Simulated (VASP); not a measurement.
Write the native input for VASP 6.6.1 that does the following.

```yaml
Task: single point
Functional: PBE
Potentials_or_basis: VASP PAW PBE potentials, release 64 (Ag, Br)
Cutoff: 500 eV
k_mesh: 8 × 8 × 8
Occupations: fermi-dirac, width 0.02 eV
Spin: non-collinear spin, zero start, spin-orbit coupling
Starting_moments: "[[0.0, 0.0, 0.0], [0.0, 0.0, 0.0]] μB"
Dipole_correction: no
Further_INCAR_settings: ALGO = Normal; EDIFF = 1e-06; NBANDS = 30
```

The structure of AgBr lies in POSCAR:

```
AgBr
1.0
    0.0000000000      2.8927623052      2.8927623052
    2.8927623052      0.0000000000      2.8927623052
    2.8927623052      2.8927623052      0.0000000000
Ag Br
1 1
Direct
    0.0000000000      0.0000000000      0.0000000000
    0.5000000000      0.5000000000      0.5000000000
```

These files were run (other wordings do the same):

INCAR

```
  PREC = Accurate
  ENCUT = 500
  EDIFF = 1E-6
  ISMEAR = -1
  SIGMA = 0.02
  LREAL = F
  LASPH = T
  NELM = 200
  ALGO = Normal
  ISIF = 2
  LWAVE = F
  LCHARG = F
  LNONCOLLINEAR = T
  MAGMOM = 0 0 0 0 0 0
  LORBIT = 11
  LSORBIT = T
  GGA_COMPAT = F
  LORBMOM = T
  LMAXMIX = 4
  GGA = PE
  NBANDS = 30
```

KPOINTS

```
Automatic mesh
0
Gamma
  8 8 8
```

Potentials or basis: VASP PAW PBE potentials, release 64 (Ag, Br).

Command:

```console
$ cat potpaw_PBE.64/Ag/POTCAR potpaw_PBE.64/Br/POTCAR > POTCAR
$ mpirun -np 1 vasp_ncl > vasp.out
```

Results of the run:

- Pressure: 1.2 GPa
- Net moment: 0.00 μB per cell
- Valence electrons inside the program's atomic spheres: Ag 9.72; Br 4.83

Wall time 120 s on 1 thread of Oxide Virtual Turin-like Processor, with other jobs on the host, peak memory 0.26 GiB.
